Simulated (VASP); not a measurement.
Write the native input for VASP 6.6.1 that does the following.

```yaml
Task: single point
Functional: LDA
Potentials_or_basis: VASP PAW LDA potentials, release 64 (H, Pb_d, N, O)
Cutoff: 520 eV
k_mesh: 7 × 7 × 5
Occupations: fermi-dirac, width 0.05 eV
Spin: no spin polarisation
Dipole_correction: no
Further_INCAR_settings: ALGO = Normal; EDIFF = 1e-06; NBANDS = 31
```

The structure of HPbNO4 lies in POSCAR:

```
HPbNO4
1.0
    4.1992300000      0.1111700000      0.1681700000
    1.9160000000      3.8913200000      0.1256800000
    1.7608500000      1.2525900000      6.3726600000
H Pb N O
1 1 1 4
Direct
    0.8914500000      0.6820200000      0.6279600000
    0.1442600000      0.9287200000      0.8835200000
    0.2567000000      0.2886100000      0.3017100000
    0.8310800000      0.6505600000      0.7840500000
    0.3869400000      0.2238000000      0.1129500000
    0.3110400000      0.0357600000      0.4585600000
    0.0772600000      0.6063300000      0.3227500000
```

One way to write it, as run:

INCAR

```
SYSTEM = HPbNO4
PREC = Accurate
ENCUT = 520
EDIFF = 1E-6
ISMEAR = -1
SIGMA = 0.05
LREAL = .FALSE.
LASPH = .TRUE.
NELM = 100
ALGO = Normal
ISIF = 2
LWAVE = .FALSE.
LCHARG = .FALSE.
GGA = CA
NBANDS = 31
```

KPOINTS

```
Automatic mesh
0
G
  7 7 5
  0 0 0
```

Potentials or basis: VASP PAW LDA potentials, release 64 (H, Pb_d, N, O).

Launch:

```console
$ cat potpaw_LDA.64/H/POTCAR potpaw_LDA.64/Pb_d/POTCAR potpaw_LDA.64/N/POTCAR potpaw_LDA.64/O/POTCAR > POTCAR
$ mpirun -np 1 vasp_std > vasp.out
```

Results of the run:

```
Pressure               : -5.0 GPa
Largest force          : 0.565 eV/Å
Band gap on the k mesh : 2.70 eV (least direct gap 2.72 eV)
```

Caveat: the standard files for N, O and F lose accuracy on very short bonds; the cell stands under tension; spin-orbit coupling is left out, which moves the levels of the heavy elements.

Wall time 2.4 min on 1 thread of Intel(R) Xeon(R) 6975P-C (Granite Rapids), with other jobs on the host, peak memory 0.44 GiB.
